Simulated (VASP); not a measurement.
A run of VASP 6.6.1:

INCAR

```
PREC = Accurate ; ENCUT = 520
EDIFF = 1E-7 ; ISMEAR = 0
SIGMA = 0.05 ; LREAL = False
LASPH = True ; NELM = 60
ALGO = Normal ; ISIF = 2
LWAVE = False ; LCHARG = False
GGA = PE ; NBANDS = 36
NELECT = 48.0
```

File KPOINTS:

```
regular mesh
0
Gamma
  6 6 6
```

File POSCAR:

```
HC12
1.0
   -3.5715485858     -1.7857742929     -1.7857742929
   -1.7857742929     -3.5715485858      1.7857742929
   -3.5715485858      1.7857742929      1.7857742929
C H
12 1
Direct
    0.9166666667      0.6666666667      0.2500000000
    0.5833333333      0.3333333333      0.2500000000
    0.2500000000      0.0000000000      0.2500000000
    0.0833333333      0.3333333333      0.7500000000
    0.7500000000      0.0000000000      0.7500000000
    0.4166666667      0.6666666667      0.7500000000
    0.5416666667      0.6666666667      0.3750000000
    0.2083333333      0.3333333333      0.3750000000
    0.8750000000      0.0000000000      0.3750000000
    0.7083333333      0.3333333333      0.8750000000
    0.3750000000      0.0000000000      0.8750000000
    0.0416666667      0.6666666667      0.8750000000
    0.5208333333      0.7083333333     -0.1875000000
```

Potentials or basis: VASP PAW PBE potentials, release 64 (C, H).

Command:

```console
$ cat potpaw_PBE.64/C/POTCAR potpaw_PBE.64/H/POTCAR > POTCAR
$ mpirun -np 1 vasp_std > vasp.out
```

Hardware: 1 thread of Intel Xeon 8259CL, on a shared host.

Task: How long does it take, and how much memory?

Result: It took 7.7 min on 1 thread of Intel Xeon 8259CL, with other jobs on the host, peak memory 0.32 GiB. Counts: scf iterations 14, k points 112.
